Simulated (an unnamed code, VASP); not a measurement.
# Ti in VASP and in the unnamed code

```xyz
7
Lattice="3.2555 0.0000 0.0000 0.0000 3.2555 0.0000 0.0000 0.0000 24.7665" Properties=species:S:1:pos:R:3 pbc="T T T"
Ti    1.6278    1.6278    7.5000
Ti    0.0000    0.0000    9.1278
Ti    1.6278    1.6278   10.7555
Ti    0.0000    0.0000   12.3833
Ti    1.6278    1.6278   14.0110
Ti    0.0000    0.0000   15.6388
Ti    1.6278    1.6278   17.2665
```

Alike in both runs: task single point; functional PBE; k mesh 11 × 11 × 1; occupations gaussian, width 0.1 eV; no spin polarisation.

|  | VASP | unnamed code |
| --- | --- | --- |
| version | VASP 6.6.1 | unnamed code |
| potentials or method | VASP PAW PBE potentials, release 64 (Ti_sv) | scalar-relativistic, plane waves, PAW |
| plane-wave cutoff (eV) | 520 | 420 |
| valence electrons in the cell | 84 | 84 |

The unnamed code gave:

```
gap on the k mesh at the Fermi level (eV) : none
rms of the force components (eV/Å)        : 0.193
```

Task: What did VASP give for the same quantities?

Result: gap on the k mesh at the Fermi level (eV): none; rms of the force components (eV/Å): 0.195.

Atom by atom the forces differ by 0.004 eV/Å (rms over components). A gap of «none» marks a metal or a gap that the smearing closes. The functional is the same, so the differences come from potentials, cutoffs and numerics. The unnamed code's warnings: xc potential rough in thin density.

Time and hardware:

|  | VASP | unnamed code |
| --- | --- | --- |
| wall time | not given | 39 s |
| run on | 1 core | 1 thread |
| processor | Intel Xeon 6975P-C (Granite Rapids) | Intel Xeon at 2.7 GHz |
| launch command | `mpirun -np 1 vasp_std > vasp.out` | `dft run input.yaml --threads 1 --pin off --max-ram 2560MiB --backend cpu --events-out ev --progress --plain --runs-dir out` |

Each time is that of a single run on a host shared with other jobs, which can slow it. A run may also have computed things that aren't shown. The unnamed code was a development build. These times show the scale of the cost.
